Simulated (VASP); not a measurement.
Wanted: the native input for a VASP 6.6.1 run.

- Task: single point
- Functional: PBE
- Potentials or basis: VASP PAW PBE potentials, release 64 (Y_sv, N)
- Cutoff: 600 eV
- k mesh: 5 × 5 × 5
- Occupations: fermi-dirac, width 0.04 eV
- Spin: no spin polarisation
- Dipole correction: no
- Further INCAR settings: ALGO = Normal; EDIFF = 1e-06; NBANDS = 15

The structure of YN lies in POSCAR:

```
YN
1.0
    0.0000000000      2.6479930000      2.6479930000
    2.6479930000      0.0000000000      2.6479930000
    2.6479930000      2.6479930000      0.0000000000
Y N
1 1
Direct
    0.0000000000      0.0000000000      0.0000000000
    0.2500000000      0.2500000000      0.2500000000
```

One way to write it, as run:

INCAR

```
ALGO     = Normal         # electronic algorithm
EDIFF    = 1E-6           # SCF threshold, eV
ENCUT    = 600            # plane-wave cutoff, eV
GGA      = PE             # functional
GGA_COMPAT= F            
ISIF     = 2              # what is computed and relaxed
ISMEAR   = -1             # smearing method
LASPH    = T              # aspherical terms in the spheres
LCHARG   = F              # write CHGCAR
LREAL    = F              # projectors in reciprocal space
LWAVE    = F              # write WAVECAR
NBANDS   = 15             # bands
NELM     = 120            # most SCF steps
PREC     = Accurate       # precision mode
SIGMA    = 0.04           # smearing width, eV
```

KPOINTS

```
k-points
0
Gamma
  5 5 5
```

Potentials or basis: VASP PAW PBE potentials, release 64 (Y_sv, N).

Launch:

```sh
$ cat potpaw_PBE.64/Y_sv/POTCAR potpaw_PBE.64/N/POTCAR > POTCAR
$ mpirun -np 1 vasp_std > vasp.out
```

It gave:

The pressure is -1.3 GPa and the band gap on the k mesh is 2.22 eV, indirect (least direct gap 2.48 eV).

Run time: 25 s on 1 thread of Intel Xeon 8259CL (shared host), peak memory 0.18 GiB.
